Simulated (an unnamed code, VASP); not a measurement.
Two plane-wave programs on C

```
C
1.0
     2.45886    0.00000    0.00000
     0.00000    6.72976    0.00000
     0.00000    0.00000   25.71045
C
20
Direct
  0.50000 0.64975 0.29719
  0.00000 0.56799 0.30873
  0.00000 0.37908 0.33721
  0.50000 0.29028 0.35114
  0.50000 0.10978 0.38034
  0.00000 0.02145 0.39513
  0.00000 0.84390 0.42513
  0.50000 0.75550 0.44008
  0.50000 0.57801 0.47007
  0.00000 0.48947 0.48503
  0.00000 0.31196 0.51496
  0.50000 0.22342 0.52992
  0.50000 0.04593 0.55991
  0.00000 0.95752 0.57487
  0.00000 0.77998 0.60486
  0.50000 0.69165 0.61965
  0.50000 0.51117 0.64886
  0.00000 0.42237 0.66279
  0.00000 0.23348 0.69128
  0.50000 0.15172 0.70282
```

Alike in both runs: functional PBEsol; k mesh 11 × 4 × 1; occupations gaussian, width 0.05 eV; no spin polarisation.

The unnamed code relaxed the structure, and its values are those at the end. VASP's run is a single point on that final structure, the one shown.

|  | VASP | unnamed code |
| --- | --- | --- |
| version | VASP 6.6.1 | unnamed code |
| potentials or method | VASP PAW PBE potentials, release 64 (C) | scalar-relativistic, plane waves, PAW |
| plane-wave cutoff (eV) | 520 | 420 |
| valence electrons in the cell | 80 | 80 |

|  | VASP | unnamed code | unnamed code less VASP |
| --- | --- | --- | --- |
| gap on the k mesh at the Fermi level (eV) | none | none | - |
| rms of the force components (eV/Å) | 0.010 | 0.002 | -0.0073 |
| work function, face that differs most (eV) | 5.30 | 5.30 | +0.003 |

VASP's potentials were made for PBE, not for PBEsol. A gap of «none» marks a metal or a gap that the smearing closes. The functional is the same, so the differences come from potentials, cutoffs and numerics. The unnamed code's warnings: xc potential rough in thin density.

Run times:

|  | unnamed code | VASP |
| --- | --- | --- |
| wall time | 106 s | not given |
| run on | 2 threads | 1 core |
| processor | Intel Xeon 6975P-C (Granite Rapids) | Intel Xeon 8259CL |
| launch command | `dft run input.yaml --threads 2 --pin off --max-ram 5120MiB --backend cpu --events-out ev --progress --plain --runs-dir out` | `mpirun -np 1 vasp_std > vasp.out` |

Each run was timed once on a host shared with other jobs, which can slow it. The unnamed code's time covers its whole relaxation, of 6 steps. The unnamed code was a development build.
